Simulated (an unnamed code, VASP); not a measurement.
# TaV in VASP and in the unnamed code

```
CELL_PARAMETERS angstrom
3.16928 0.00000 0.00000
0.00000 3.16928 0.00000
0.00000 0.00000 3.16928
ATOMIC_POSITIONS crystal
Ta 0.00000 0.00000 0.00000
V 0.50000 0.50000 0.50000
```

Alike in both runs: functional PBE; k mesh 18 × 18 × 18; occupations gaussian, width 0.1 eV; collinear spin.

The unnamed code relaxed the structure, and its values are those at the end. VASP's run is a single point on that final structure, the one shown.

|  | VASP | unnamed code |
| --- | --- | --- |
| version | VASP 6.6.1 | unnamed code |
| potentials or method | VASP PAW PBE potentials, release 64 (Ta_pv, V_sv) | scalar-relativistic, plane waves, PAW |
| plane-wave cutoff (eV) | 520 | 420 |
| valence electrons in the cell | 24 | 26 |

VASP gave:

| Property | Result |
| --- | --- |
| gap on the k mesh at the Fermi level (eV) | none |
| pressure (GPa) | 0.1 |
| net moment per atom (μB) | 0.00 |

Q: Which values does the unnamed code return?

A: gap on the k mesh at the Fermi level (eV): none; pressure (GPa): 0.0; net moment per atom (μB): 0.00.

A gap of «none» marks a metal or a gap that the smearing closes. With one functional, cell and mesh, what is left measures potentials, basis and numerics. VASP's potentials hold 24 valence electrons a cell and the unnamed code's 26, so a difference there can come from the potentials and not from the codes. The unnamed code's warnings: seeded moment not kept.

Neither program's run includes spin-orbit coupling.

Time and hardware:

- unnamed code: 66 s of wall time on 1 thread of an Arm Neoverse V2, started by `dft run input.yaml --threads 1 --pin off --max-ram 2560MiB --backend cpu --events-out ev --progress --plain --runs-dir out`.

Each run was timed once on a shared host, so it is rough. The unnamed code's time covers its whole relaxation, of 4 steps. The unnamed code was a development build.
